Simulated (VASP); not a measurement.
# C (Fd-3m) in VASP: further runs

The runs below take C through relaxation of cell and atoms, single point, with r2SCAN.

Program: VASP 6.6.1. These are calculated values, not measurements. Logs are shortened: lines on timing, memory, paths and dates and some standing lists are left out, and cuts for length are marked.

### Step 1. The cell of the first run

It takes space group Fd-3m (No. 227, cubic). Conventional cell: a = 3.567 Å, b = 3.567 Å, c = 3.567 Å, α = 90.00°, β = 90.00°, γ = 90.00°. C (site symmetry -43m) has 4 C at 1.54 Å within 2.1 Å.

### Step 2. Relaxation of cell and atoms, r2SCAN

The input, POSCAR:

```
C
1.0
    0.0000000000      1.7833700000      1.7833700000
    1.7833700000      0.0000000000      1.7833700000
    1.7833700000      1.7833700000      0.0000000000
C
2
Direct
    0.0000000000      0.0000000000      0.0000000000
    0.2500000000      0.2500000000      0.2500000000
```

The input, INCAR.step1:

```
SYSTEM = C
PREC = Accurate
ENCUT = 660
ISMEAR = 0
SIGMA = 0.02
LREAL = .FALSE.
LASPH = .TRUE.
NELM = 120
GGA = PE
ALGO = Normal
EDIFF = 1E-5
LWAVE = .TRUE.
LCHARG = .FALSE.
GGA_COMPAT = .FALSE.
IBRION = 2
ISIF = 3
EDIFFG = -0.005
NELMIN = 4
NSW = 100
```

The input, INCAR.step2:

```
SYSTEM = C
PREC = Accurate
ENCUT = 660
EDIFF = 1E-7
ISMEAR = 0
SIGMA = 0.02
LREAL = .FALSE.
LASPH = .TRUE.
NELM = 120
ALGO = Normal
ISIF = 3
LWAVE = .FALSE.
LCHARG = .FALSE.
METAGGA = R2SCAN
LMIXTAU = .TRUE.
IBRION = 2
NSW = 100
EDIFFG = -0.002
ISTART = 1
GGA_COMPAT = .FALSE.
NELMIN = 4
```

The input, KPOINTS:

```
regular mesh
0
G
  12 12 12
  0 0 0
```

Potentials or basis: VASP PAW PBE potentials, release 64 (C).

The run is started by

```
$ cat potpaw_PBE.64/C/POTCAR > POTCAR
$ cp INCAR.step1 INCAR
$ mpirun -np 1 vasp_std > vasp.out
$ cp INCAR.step2 INCAR
$ mpirun -np 1 vasp_std > vasp.out
```

OUTCAR:

```text
SYSTEM = C
   PREC = Accurate
   ENCUT = 660
   EDIFF = 1E-7
   ISMEAR = 0
   LREAL = .FALSE.
   LASPH = .TRUE.
   NELM = 120
   ISIF = 3
   METAGGA = R2SCAN
   IBRION = 2
   NSW = 100
   EDIFFG = -0.002
   ISTART = 1
   NELMIN = 4

 ion  position               nearest neighbor table
   1  0.000  0.000  0.000-   2 1.54   2 1.54   2 1.54   2 1.54
   2  0.250  0.250  0.250-   1 1.54   1 1.54   1 1.54   1 1.54

  LATTYP: Found a face centered cubic cell.
 ALAT       =     3.5667400000

  Lattice vectors:

 A1 = (   0.0000000000,   1.7833700000,   1.7833700000)
 A2 = (   1.7833700000,   0.0000000000,   1.7833700000)
 A3 = (   1.7833700000,   1.7833700000,   0.0000000000)

Analysis of symmetry for initial positions (statically):
=====================================================================
 Subroutine PRICEL returns:
 Original cell was already a primitive cell.

 Routine SETGRP: Setting up the symmetry group for a
 face centered cubic supercell.

 Subroutine GETGRP returns: Found 48 space group operations
 (whereof 24 operations were pure point group operations)
 out of a pool of 48 trial point group operations.

The static configuration has the point symmetry T_d .
 The point group associated with its full space group is O_h .

Analysis of symmetry for dynamics (positions and initial velocities):
=====================================================================
 Subroutine PRICEL returns:
 Original cell was already a primitive cell.

 Routine SETGRP: Setting up the symmetry group for a
 face centered cubic supercell.

 Subroutine GETGRP returns: Found 48 space group operations
 (whereof 24 operations were pure point group operations)
 out of a pool of 48 trial point group operations.

The dynamic configuration has the point symmetry T_d .
 The point group associated with its full space group is O_h .

 Subroutine INISYM returns: Found 48 space group operations
 (whereof 24 operations are pure point group operations),
 and found     1 'primitive' translations

----------------------------------------------------------------------------------------

                                     Primitive cell

  volume of cell :      11.3437

  direct lattice vectors                    reciprocal lattice vectors
     0.000000000  1.783370000  1.783370000    -0.280368067  0.280368067  0.280368067
     1.783370000  0.000000000  1.783370000     0.280368067 -0.280368067  0.280368067
     1.783370000  1.783370000  0.000000000     0.280368067  0.280368067 -0.280368067

  length of vectors
     2.522066041  2.522066041  2.522066041     0.485611737  0.485611737  0.485611737

  position of ions in fractional coordinates (direct lattice)
     0.000000000  0.000000000  0.000000000
     0.250000000  0.250000000  0.250000000

  ion indices of the primitive-cell ions
   primitive index   ion index
                 1           1
                 2           2

----------------------------------------------------------------------------------------

 KPOINTS: regular mesh

Automatic generation of k-mesh.
 Grid dimensions read from file:
 generate k-points for:   12   12   12

 Generating k-lattice:

  Cartesian coordinates                     Fractional coordinates (reciprocal lattice)
    -0.023364006  0.023364006  0.023364006     0.083333333  0.000000000  0.000000000
     0.023364006 -0.023364006  0.023364006     0.000000000  0.083333333  0.000000000
     0.023364006  0.023364006 -0.023364006     0.000000000  0.000000000  0.083333333

  Length of vectors
     0.040467645  0.040467645  0.040467645

  Shift w.r.t. Gamma in fractional coordinates (k-lattice)
     0.000000000  0.000000000  0.000000000

 Subroutine IBZKPT returns following result:
 ===========================================

 Found     72 irreducible k-points:

 Following reciprocal coordinates:
            Coordinates               Weight
  0.000000  0.000000  0.000000      1.000000
  0.083333  0.000000  0.000000      8.000000
  0.166667  0.000000  0.000000      8.000000
  0.250000  0.000000  0.000000      8.000000
  0.333333  0.000000  0.000000      8.000000
  0.416667  0.000000  0.000000      8.000000
[... 16 lines left out ...]
  0.500000  0.166667  0.000000     24.000000
 -0.416667  0.166667  0.000000     24.000000
 [... further k-points ...]
   k-points           NKPTS =     72   k-points in BZ     NKDIM =     72   number of bands    NBANDS=      8
   number of dos      NEDOS =    301   number of ions     NIONS =      2
   total plane-waves  NPLWV =  13824
   dimension x,y,z NGX =    24 NGY =   24 NGZ =   24
   dimension x,y,z NGXF=    48 NGYF=   48 NGZF=   48
   ions per type =               2
   NGX,Y,Z   is equivalent  to a cutoff of  15.82, 15.82, 15.82 a.u.
   NGXF,Y,Z  is equivalent  to a cutoff of  31.64, 31.64, 31.64 a.u.
 SYSTEM =  C
   PREC   = accura    normal or accurate (medium, high low for compatibility)
   ISTART =      1    job   : 0-new  1-cont  2-samecut
   ICHARG =      0    charge: 1-file 2-atom 10-const
   ISPIN  =      1    spin polarized calculation?
   LNONCOLLINEAR =      F non collinear calculations
   LSORBIT =      F    spin-orbit coupling
   LASPH  =      T    aspherical Exc in radial PAW
   ENCUT  =  660.0 eV  48.51 Ry    6.96 a.u.   5.28  5.28  5.28*2*pi/ulx,y,z
   NELM   =    120;   NELMIN=  4; NELMDL=  0     # of ELM steps
   EDIFF  = 0.1E-06   stopping-criterion for ELM
   LREAL  =      F    real-space projection
   EDIFFG = -.2E-02   stopping-criterion for IOM
   NSW    =    100    number of steps for IOM
   IBRION =      2    ionic relax: 0-MD 1-quasi-New 2-CG
   NFREE  =      1    steps in history (QN), initial steepest desc. (CG)
   ISIF   =      3    stress and relaxation
   ISYM   =      2    0-nonsym 1-usesym 2-fastsym
   POTIM  = 0.5000    time-step for ionic-motion
   TEBEG  =    0.0;   TEEND  =   0.0 temperature during run
   PSTRESS=    0.0 pullay stress
   NELECT =       8.0000    total number of electrons
   NUPDOWN=      -1.0000    fix difference up-down
   EMIN   =  10.00;   EMAX   =-10.00  energy-range for DOS
   EFERMI =   0.00;   METHOD = LEGACY
   ISMEAR =     0;   SIGMA  =   0.02  broadening in eV -4-tet -1-fermi 0-gaus
   EFERMI_NEDOS =   21; number of points for ismear=-14 and -15
   IALGO  =     38    algorithm
   IMIX   =      4    mixing-type and parameters
     AMIX     =   0.40;   BMIX     =  1.00
     AMIX_MAG =   1.60;   BMIX_MAG =  1.00
  volume/ion in A,a.u.               =       5.67        38.28
  Fermi-wavevector in a.u.,A,eV,Ry     =   1.457203  2.753714 28.891161  2.123440
  Thomas-Fermi vector in A             =   2.574032
   LORBIT       =      0    0 simple, 1 ext, 2 COOP (PROOUT), +10 PAW based schemes
   METAGGA = R2SCAN    functional components
   LHFCALC =     F    Hartree Fock is set to
   AEXX    =    0.0000 exact exchange contribution
   IVDW    =     0    specifies the selected vdW correction
   LEPSILON=     F    determine dielectric tensor
   LRPA    =     F    only Hartree local field effects (RPA)
 conjugate gradient relaxation of ions
 non-spin polarized calculation
 Gauss-broadening in eV      SIGMA  =   0.02
  energy-cutoff  :      660.00
  volume of cell :       11.34
 maximum number of plane-waves:       448
 NGX is ok and might be reduce to    24

--------------------------------------- Ionic step        1  -------------------------------------------

 number of electron       8.0000000 magnetization

 Free energy of the ion-electron system (eV)
  ---------------------------------------------------
  ext. energy  EPLUGINS =         0.00000000
  ---------------------------------------------------
  free energy    TOTEN  =       -19.66906423 eV

  energy without entropy =      -19.66906423  energy(sigma->0) =      -19.66906423

------------------------ aborting loop because EDIFF is reached ----------------------------------------

  FORCE on cell =-STRESS in cart. coord.  units (eV):
  Direction    XX          YY          ZZ          XY          YZ          ZX
  --------------------------------------------------------------------------------------
  -------------------------------------------------------------------------------------
  Total       -0.1632571     -0.1632571     -0.1632571      0.0000000      0.0000000      0.0000000
  in kB      -23.0583592    -23.0583592    -23.0583592      0.0000000      0.0000000      0.0000000
  external PRESSURE =     -23.0583592 kB  Pullay stress =       0.0000000 kB

 VOLUME and BASIS-vectors are now :
 -----------------------------------------------------------------------------
  energy-cutoff  :      660.00
  volume of cell :       11.34
      direct lattice vectors                 reciprocal lattice vectors
     0.000000000  1.783370000  1.783370000    -0.280368067  0.280368067  0.280368067
     1.783370000  0.000000000  1.783370000     0.280368067 -0.280368067  0.280368067
     1.783370000  1.783370000  0.000000000     0.280368067  0.280368067 -0.280368067

 POSITION                                       TOTAL-FORCE (eV/Angst)
 -----------------------------------------------------------------------------------
      0.00000      0.00000      0.00000        -0.000000     -0.000000     -0.000000
      0.89168      0.89168      0.89168         0.000000      0.000000      0.000000
 -----------------------------------------------------------------------------------
    total drift:                               -0.000000      0.000000      0.000000

  FREE ENERGIE OF THE ION-ELECTRON SYSTEM (eV)
  ---------------------------------------------------
  free  energy   TOTEN  =       -19.6690642342 eV

  energy  without entropy=      -19.6690642342  energy(sigma->0) =      -19.66906423

--------------------------------------- Ionic step        2  -------------------------------------------

 number of electron       8.0000000 magnetization

 E-fermi :  10.0380     XC(G=0): -14.3219

 val. band max:        9.8824289914   @ k =   0.0000   0.0000   0.0000
 cond. band min:      14.2542437819   @ k =   0.3333   0.3333   0.0000
 fundamental gap:      4.3718147904
 Fermi energy:        10.0379761962

 k-point     1 :       0.0000    0.0000    0.0000
  band No.  band energies     occupation
      1     -12.9756      2.00000
      2       9.8824      2.00000
      3       9.8824      2.00000
      4       9.8824      2.00000
      5      15.7510      0.00000
      6      15.7510      0.00000
      7      15.7510      0.00000
      8      23.9843      0.00000

 k-point     2 :       0.0833    0.0000    0.0000
  band No.  band energies     occupation
      1     -12.7733      2.00000
      2       8.5534      2.00000
      3       9.5328      2.00000
      4       9.5328      2.00000
      5      16.2092      0.00000
      6      16.2092      0.00000
      7      16.5336      0.00000
      8      24.1790      0.00000
[... 264 lines left out ...]
 POSITION                                       TOTAL-FORCE (eV/Angst)
 -----------------------------------------------------------------------------------
      3.55269      3.55269      3.55269        -0.000000     -0.000000     -0.000000
      0.88817      0.88817      0.88817         0.000000      0.000000      0.000000
 -----------------------------------------------------------------------------------
    total drift:                               -0.000000      0.000000      0.000000

  FREE ENERGIE OF THE ION-ELECTRON SYSTEM (eV)
  ---------------------------------------------------
  free  energy   TOTEN  =       -19.6687780179 eV

  energy  without entropy=      -19.6687780179  energy(sigma->0) =      -19.66877802

--------------------------------------- Ionic step        3  -------------------------------------------

 number of electron       8.0000000 magnetization

 Free energy of the ion-electron system (eV)
  ---------------------------------------------------
  ext. energy  EPLUGINS =         0.00000000
  ---------------------------------------------------
  free energy    TOTEN  =       -19.66948814 eV

  energy without entropy =      -19.66948814  energy(sigma->0) =      -19.66948814

 E-fermi :   9.9212     XC(G=0): -14.2852

 val. band max:        9.7850036471   @ k =   0.0000   0.0000   0.0000
 cond. band min:      14.1410055410   @ k =   0.3333   0.3333   0.0000
 fundamental gap:      4.3560018939
 Fermi energy:         9.9212008730

 k-point     1 :       0.0000    0.0000    0.0000
  band No.  band energies     occupation
      1     -12.9802      2.00000
      2       9.7850      2.00000
      3       9.7850      2.00000
      4       9.7850      2.00000
      5      15.6352      0.00000
      6      15.6352      0.00000
      7      15.6352      0.00000
      8      23.7259      0.00000

 k-point     2 :       0.0833    0.0000    0.0000
  band No.  band energies     occupation
      1     -12.7789      2.00000
      2       8.4629      2.00000
      3       9.4380      2.00000
      4       9.4380      2.00000
      5      16.0900      0.00000
      6      16.0900      0.00000
      7      16.4091      0.00000
      8      23.9259      0.00000
[... 264 lines left out ...]
 POSITION                                       TOTAL-FORCE (eV/Angst)
 -----------------------------------------------------------------------------------
      0.00000      0.00000      0.00000         0.000000      0.000000      0.000000
      0.89015      0.89015      0.89015        -0.000000     -0.000000     -0.000000
 -----------------------------------------------------------------------------------
    total drift:                               -0.000000      0.000000      0.000000

  FREE ENERGIE OF THE ION-ELECTRON SYSTEM (eV)
  ---------------------------------------------------
  free  energy   TOTEN  =       -19.6694881412 eV

  energy  without entropy=      -19.6694881412  energy(sigma->0) =      -19.66948814

 reached required accuracy - stopping structural energy minimisation
```

Run time: 81 s. Hardware: 1 thread of Intel Xeon 8481C, shared host; peak memory 0.14 GiB.

What came out:

```
Free energy                           : -19.6695 eV
Relaxed volume                        : 5.64 Å³/atom
Relaxed cell                          : a = 2.518 Å, b = 2.518 Å, c = 2.518 Å, α = 60.00°, β = 60.00°, γ = 60.00°
Space group after relaxing (to 0.1 Å) : Fd-3m (No. 227)
Energy gained by relaxing             : 0.2 meV/atom
Ionic steps                           : 3
Pressure after relaxing               : 0.0 GPa
Band gap on the k mesh                : 4.36 eV (least direct gap 5.85 eV)
```

Step by step:
| step | energy change (eV) | largest force (eV/Å) | pressure (GPa) | volume (Å³) |
| --- | --- | --- | --- | --- |
| 1 | 0.0000 | 0.0000 | -2.31 | 11.34 |
| 2 | 0.0003 | 0.0000 | 3.05 | 11.21 |
| 3 | -0.0004 | 0.0000 | 0.01 | 11.29 |

Final structure:
```xyz
2
Lattice="0.0000 1.7803 1.7803 1.7803 0.0000 1.7803 1.7803 1.7803 0.0000" Properties=species:S:1:pos:R:3 pbc="T T T"
C     0.0000    0.0000    0.0000
C     0.8902    0.8902    0.8902
```

Caveat: the PAW data sets were made with another functional, which shifts forces and pressure a little.

[end of part 1 of 2]
